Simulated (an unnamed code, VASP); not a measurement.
One calculation of S, two programs

The input INCAR:

```
SYSTEM = S
PREC = Accurate
ENCUT = 520
EDIFF = 1E-6
ISMEAR = 0
SIGMA = 0.1
LREAL = .False.
LASPH = .True.
NELM = 100
ALGO = Normal
ISIF = 2
LWAVE = .False.
LCHARG = .False.
GGA = PS
NBANDS = 16
```

File KPOINTS:

```
Automatic mesh
0
Gamma
  14 14 8
  0 0 0
```

Contents of POSCAR:

```
S
1.0
    3.2626389569     -1.8346278787      0.0000000000
    3.2626389569      1.8346278787      0.0000000000
   -0.0805271597      0.0000000000      5.1037562834
S
3
Direct
    0.6905533900      0.6905533900      0.6611905100
    0.3094466100      0.3094466100      0.3388094900
    0.0000000000      0.0000000000      0.0000000000
```

Input for the unnamed code:

```yaml
crystal:
  lattice:
    - [3.2626389569, -1.8346278787, 0.0]
    - [3.2626389569, 1.8346278787, 0.0]
    - [-0.0805271597, 0.0, 5.1037562834]
  atoms:
    - { symbol: S, position: [0.69055339, 0.69055339, 0.66119051] }
    - { symbol: S, position: [0.30944661, 0.30944661, 0.33880949] }
    - { symbol: S, position: [0.0, 0.0, 0.0] }
basis:
  ecutwfc: 420
kpoints:
  mp_grid: { grid: [14, 14, 8] }
hamiltonian:
  xc: pbesol
scf:
  occupations: { method: gaussian, width: 0.1 }
output:
  forces: true
  stress: true
  eigenvalues: true
```

Alike in both runs: task single point; functional PBEsol; k mesh 14 × 14 × 8; occupations gaussian, width 0.1 eV; no spin polarisation.

|  | VASP | unnamed code |
| --- | --- | --- |
| version | VASP 6.6.1 | unnamed code |
| potentials or method | VASP PAW PBE potentials, release 64 (S) | scalar-relativistic, plane waves, PAW |
| plane-wave cutoff (eV) | 520 | 420 |
| valence electrons in the cell | 18 | 18 |

|  | VASP | unnamed code | unnamed code less VASP |
| --- | --- | --- | --- |
| gap on the k mesh at the Fermi level (eV) | none | none | - |
| pressure (GPa) | -12.8 | -12.9 | -0.04 |
| traceless stress, the component that is largest in VASP (GPa) | -3.14 | -3.15 | -0.011 |
| rms of the force components (eV/Å) | 0.290 | 0.286 | -0.0043 |

VASP's potentials were made for PBE, not for PBEsol. Atom by atom the forces differ by 0.005 eV/Å (rms over components). A gap of «none» marks a metal or a gap that the smearing closes. With one functional, cell and mesh, what is left measures potentials, basis and numerics.

Run times:

- unnamed code: 6.9 s of wall time on 1 thread (processor not recorded), started by `dft run input.yaml --threads 1 --pin off --max-ram 1331MiB --backend cpu --events-out ev --progress --plain --runs-dir out`.

Each run was timed once on a host shared with other jobs, which can slow it. A time includes anything else that the run computed. The unnamed code was a development build. These times show the scale of the cost.
